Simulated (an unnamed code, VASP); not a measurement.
## Two plane-wave programs on CuI

```
CELL_PARAMETERS angstrom
0.00000 2.93080 2.93080
2.93080 0.00000 2.93080
2.93080 2.93080 0.00000
ATOMIC_POSITIONS crystal
Cu 0.00000 0.00000 0.00000
I 0.25000 0.25000 0.25000
```

Alike in both runs: functional LDA; k mesh 8 × 8 × 8; occupations gaussian, width 0.02 eV; no spin polarisation.

The unnamed code relaxed the structure, and its values are those at the end. VASP's run is a single point on that final structure, the one shown.

|  | VASP | unnamed code |
| --- | --- | --- |
| version | VASP 6.6.1 | unnamed code |
| potentials or method | VASP PAW LDA potentials, release 64 (Cu, I), cutoff 600 eV | scalar-relativistic, plane waves, PAW |
| valence electrons in the cell | 18 | 36 |

|  | VASP | unnamed code | unnamed code less VASP |
| --- | --- | --- | --- |
| gap on the k mesh at the Fermi level (eV) | 1.29 | 1.22 | -0.062 |
| least direct gap on the mesh (eV) | 1.29 | 1.22 | -0.062 |
| pressure (GPa) | 0.2 | 0.0 | -0.26 |

LDA's correlation is that of Perdew and Zunger in VASP and of Perdew and Wang (1992) in the unnamed code. VASP's potentials hold 18 valence electrons a cell and the unnamed code's 36, so a difference there can come from the potentials and not from the codes.

Neither program's run includes spin-orbit coupling.

How long it took:

|  | unnamed code | VASP |
| --- | --- | --- |
| wall time | 4.7 s | not given |
| run on | 4 threads | 1 core |
| processor | Arm Neoverse V2 | AMD EPYC 7R43 (Zen 3) |
| launch command | `dft run input.yaml --threads 4 --pin off --max-ram 10240MiB --backend cpu --events-out ev --progress --plain --runs-dir out` | `mpirun -np 1 vasp_std > vasp.out` |

Each run was timed once on a shared host, so it is rough. The unnamed code's time covers its whole relaxation, of 4 steps. The unnamed code was a development build.
